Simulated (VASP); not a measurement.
# Li in VASP: single point with PBE

Aim: the single point of Li with PBE.

All numbers are computed with VASP 6.6.1; they aren't measurements. Logs are shortened: lines on timing, memory, paths and dates and some standing lists are left out, and cuts for length are marked.

## Step 1: The cell of the first run

The cell holds a sublattice, 1 atom: a = 3.542 Å, b = 3.542 Å, c = 3.542 Å, α = 89.50°, β = 89.50°, γ = 89.50°.

## Step 2: Single point, PBE

File INCAR:

```
SYSTEM = Li
PREC = Accurate
ENCUT = 650
EDIFF = 1E-6
ISMEAR = 0
SIGMA = 0.1
LREAL = .FALSE.
LASPH = .TRUE.
NELM = 120
ALGO = Normal
ISIF = 2
LWAVE = .FALSE.
LCHARG = .TRUE.
GGA = PE
LELF = .TRUE.
LVHAR = .TRUE.
NBANDS = 8
GGA_COMPAT = .FALSE.
```

File KPOINTS:

```
regular mesh
0
G
  9 9 9
  0 0 0
```

File POSCAR:

```
Li
1.0
    2.4935000000      1.4396228962      2.0626666667
   -2.4935000000      1.4396228962      2.0626666667
    0.0000000000     -2.8792457924      2.0626666667
Li
1
Direct
    0.5000000000      0.5000000000      0.5000000000
```

Potentials or basis: VASP PAW PBE potentials, release 64 (Li_sv).

The run is started by

```sh
$ cat potpaw_PBE.64/Li_sv/POTCAR > POTCAR
$ mpirun -np 1 vasp_std > vasp.out
```

OUTCAR:

```text
SYSTEM = Li
   PREC = Accurate
   ENCUT = 650
   EDIFF = 1E-6
   ISMEAR = 0
   LREAL = .FALSE.
   LASPH = .TRUE.
   NELM = 120
   ISIF = 2
   GGA = PE

 ion  position               nearest neighbor table
   1  0.500  0.500  0.500-

  LATTYP: Found a trigonal (rhomboedric) cell.
 ALAT       =     3.5418427564
 COS(alpha) =     0.0087340508

  Lattice vectors:

 A1 = (   2.4935000000,   1.4396228962,   2.0626666667)
 A2 = (  -2.4935000000,   1.4396228962,   2.0626666667)
 A3 = (   0.0000000000,  -2.8792457924,   2.0626666667)

Analysis of symmetry for initial positions (statically):
=====================================================================
 Subroutine PRICEL returns:
 Original cell was already a primitive cell.

 Routine SETGRP: Setting up the symmetry group for a
 trigonal (rhombohedral) supercell.

 Subroutine GETGRP returns: Found 12 space group operations
 (whereof 12 operations were pure point group operations)
 out of a pool of 12 trial point group operations.

The static configuration has the point symmetry D_3d.

Analysis of symmetry for dynamics (positions and initial velocities):
=====================================================================
 Subroutine PRICEL returns:
 Original cell was already a primitive cell.

 Routine SETGRP: Setting up the symmetry group for a
 trigonal (rhombohedral) supercell.

 Subroutine GETGRP returns: Found 12 space group operations
 (whereof 12 operations were pure point group operations)
 out of a pool of 12 trial point group operations.

The dynamic configuration has the point symmetry D_3d.

 Subroutine INISYM returns: Found 12 space group operations
 (whereof 12 operations are pure point group operations),
 and found     1 'primitive' translations

----------------------------------------------------------------------------------------

                                     Primitive cell

  volume of cell :      44.4261

  direct lattice vectors                    reciprocal lattice vectors
     2.493500000  1.439622896  2.062666667     0.200521356  0.115771059  0.161603103
    -2.493500000  1.439622896  2.062666667    -0.200521356  0.115771059  0.161603103
     0.000000000 -2.879245792  2.062666667     0.000000000 -0.231542117  0.161603103

  length of vectors
     3.541842756  3.541842756  3.541842756     0.282360257  0.282360257  0.282360257

[... 78 lines left out ...]
   EDIFF  = 0.1E-05   stopping-criterion for ELM
   LREAL  =      F    real-space projection
   EDIFFG = 0.1E-04   stopping-criterion for IOM
   NSW    =      0    number of steps for IOM
   IBRION =     -1    ionic relax: 0-MD 1-quasi-New 2-CG
   NFREE  =      0    steps in history (QN), initial steepest desc. (CG)
   ISIF   =      2    stress and relaxation
   ISYM   =      2    0-nonsym 1-usesym 2-fastsym
   POTIM  = 0.5000    time-step for ionic-motion
   TEBEG  =    0.0;   TEEND  =   0.0 temperature during run
   PSTRESS=    0.0 pullay stress
   NELECT =       3.0000    total number of electrons
   NUPDOWN=      -1.0000    fix difference up-down
   EMIN   =  10.00;   EMAX   =-10.00  energy-range for DOS
   EFERMI =   0.00;   METHOD = LEGACY
   ISMEAR =     0;   SIGMA  =   0.10  broadening in eV -4-tet -1-fermi 0-gaus
   EFERMI_NEDOS =   21; number of points for ismear=-14 and -15
   IALGO  =     38    algorithm
   IMIX   =      4    mixing-type and parameters
     AMIX     =   0.40;   BMIX     =  1.00
     AMIX_MAG =   1.60;   BMIX_MAG =  1.00
  volume/ion in A,a.u.               =      44.43       299.80
  Fermi-wavevector in a.u.,A,eV,Ry     =   0.666657  1.259799  6.046858  0.444432
  Thomas-Fermi vector in A             =   1.741025
   LORBIT       =      0    0 simple, 1 ext, 2 COOP (PROOUT), +10 PAW based schemes
   GGA     = PE    functional components
   LHFCALC =     F    Hartree Fock is set to
   AEXX    =    0.0000 exact exchange contribution
   IVDW    =     0    specifies the selected vdW correction
   LEPSILON=     F    determine dielectric tensor
   LRPA    =     F    only Hartree local field effects (RPA)
 non-spin polarized calculation
 Gauss-broadening in eV      SIGMA  =   0.10
  energy-cutoff  :      650.00
  volume of cell :       44.43
 maximum number of plane-waves:      1713
 NGX is ok and might be reduce to    30
   NGX = 15   NGY = 15   NGZ = 15

 number of electron       2.9999998 magnetization

 Free energy of the ion-electron system (eV)
  ---------------------------------------------------
  ext. energy  EPLUGINS =         0.00000000
  ---------------------------------------------------
  free energy    TOTEN  =        -1.44764451 eV

  energy without entropy =       -1.44459309  energy(sigma->0) =       -1.44611880

 E-fermi :  -0.9961     XC(G=0):  -5.3795

 val. band max:       -1.0241038228   @ k =  -0.3333   0.3333   0.1111
 cond. band min:      -0.9594802690   @ k =   0.4444   0.2222   0.0000
 fundamental gap:      0.0646235538
 Fermi energy:        -0.9961352094

 k-point     1 :       0.0000    0.0000    0.0000
  band No.  band energies     occupation
      1     -49.0111      2.00000
      2      -3.4596      2.00000
      3       5.9684      0.00000
      4       5.9684      0.00000
      5       6.0007      0.00000
      6       7.8169      0.00000
      7       7.8169      0.00000
      8      10.3195      0.00000
[... 243 lines left out ...]
 k-point    24 :       0.4444    0.4444    0.0000
  band No.  band energies     occupation
      1     -49.0093      2.00000
      2       0.4328      0.00000
      3       1.0970      0.00000
      4       2.8252      0.00000
      5       3.4483      0.00000
      6       8.6010      0.00000
      7      12.4512      0.00000
      8      12.9337      0.00000

 [... further k-points ...]

------------------------ aborting loop because EDIFF is reached ----------------------------------------

  FORCE on cell =-STRESS in cart. coord.  units (eV):
  Direction    XX          YY          ZZ          XY          YZ          ZX
  --------------------------------------------------------------------------------------
  -------------------------------------------------------------------------------------
  Total       -0.7443427     -0.7443427     -0.7307707      0.0000000      0.0000000     -0.0000000
  in kB      -26.8438667    -26.8438667    -26.3544079      0.0000000      0.0000000     -0.0000000
  external PRESSURE =     -26.6807138 kB  Pullay stress =       0.0000000 kB

 VOLUME and BASIS-vectors are now :
 -----------------------------------------------------------------------------
  energy-cutoff  :      650.00
  volume of cell :       44.43
      direct lattice vectors                 reciprocal lattice vectors
     2.493500000  1.439622896  2.062666667     0.200521356  0.115771059  0.161603103
    -2.493500000  1.439622896  2.062666667    -0.200521356  0.115771059  0.161603103
     0.000000000 -2.879245792  2.062666667     0.000000000 -0.231542117  0.161603103

 POSITION                                       TOTAL-FORCE (eV/Angst)
 -----------------------------------------------------------------------------------
      0.00000      0.00000      3.09400         0.000000     -0.000000      0.000000
 -----------------------------------------------------------------------------------
    total drift:                               -0.000000      0.000000      0.000000

  FREE ENERGIE OF THE ION-ELECTRON SYSTEM (eV)
  ---------------------------------------------------
  free  energy   TOTEN  =        -1.4476445122 eV

  energy  without entropy=       -1.4445930884  energy(sigma->0) =       -1.44611880
```

Wall time 21 s (1 thread of Intel Xeon Platinum 8259CL at 2.50GHz (Skylake/Cascade Lake), shared host); peak memory 0.17 GiB.

Results:

- Free energy: -1.4476 eV
- Pressure: -2.7 GPa
- Band gap on the k mesh: zero (an odd number of electrons rules out a gap without spin polarisation)

The gap in the log of VASP goes by the Fermi energy; the results here count the filled bands.